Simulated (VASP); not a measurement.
A run of VASP 6.6.1 is set up as follows.

The input INCAR:

```
PREC     = Accurate       # precision mode
ENCUT    = 500            # plane-wave cutoff, eV
EDIFF    = 1E-7           # SCF threshold, eV
ISMEAR   = 0              # smearing method
SIGMA    = 0.1            # smearing width, eV
LREAL    = F              # projectors in reciprocal space
LASPH    = T              # aspherical terms in the spheres
NELM     = 120            # most SCF steps
ALGO     = Normal         # electronic algorithm
ISIF     = 3              # what is computed and relaxed
LWAVE    = F              # write WAVECAR
LCHARG   = F              # write CHGCAR
GGA      = CA             # functional
IBRION   = 2              # ionic algorithm
NSW      = 100            # ionic steps
EDIFFG   = -0.05          # ionic threshold
GGA_COMPAT= F            
NELMIN   = 4
```

KPOINTS

```
regular mesh
0
Gamma
  8 8 8
```

Contents of POSCAR:

```
Ta
1.0
   -1.6512800000      1.6512800000      1.6512800000
    1.6512800000     -1.6512800000      1.6512800000
    1.6512800000      1.6512800000     -1.6512800000
Ta
1
Direct
    0.0000000000      0.0000000000      0.0000000000
```

Potentials or basis: VASP PAW LDA potentials, release 64 (Ta_pv).

Run with:

```bash
$ cat potpaw_LDA.64/Ta_pv/POTCAR > POTCAR
$ mpirun -np 1 vasp_std > vasp.out
```

Question: What does it give for the band gap on the k mesh?

Answer: Zero (an odd number of electrons rules out a gap without spin polarisation).

Question: What does it give for the space group after relaxing (to 0.1 Å)?

Answer: Im-3m (No. 229).

Question: What does it give for the relaxed cell?

Answer: a = 2.816 Å, b = 2.816 Å, c = 2.816 Å, α = 109.47°, β = 109.47°, γ = 109.47°.

The path:
| step | energy change (eV) | largest force (eV/Å) | pressure (GPa) | volume (Å³) |
| --- | --- | --- | --- | --- |
| 1 | 0.0000 | 0.0000 | -9.90 | 18.01 |
| 2 | 0.1639 | 0.0000 | 34.41 | 15.26 |
| 3 | -0.0263 | 0.0000 | -0.61 | 17.23 |
| 4 | -0.0264 | 0.0000 | -0.06 | 17.19 |

Caveat: spin-orbit coupling is left out, which moves the levels of the heavy elements. Zero-point motion and thermal expansion aren't in these numbers.

Timing: the LDA cell relaxation behind this needed 19 s of wall time on one MPI rank of Intel Xeon 8481C. The host was shared with other jobs, which can slow a run.
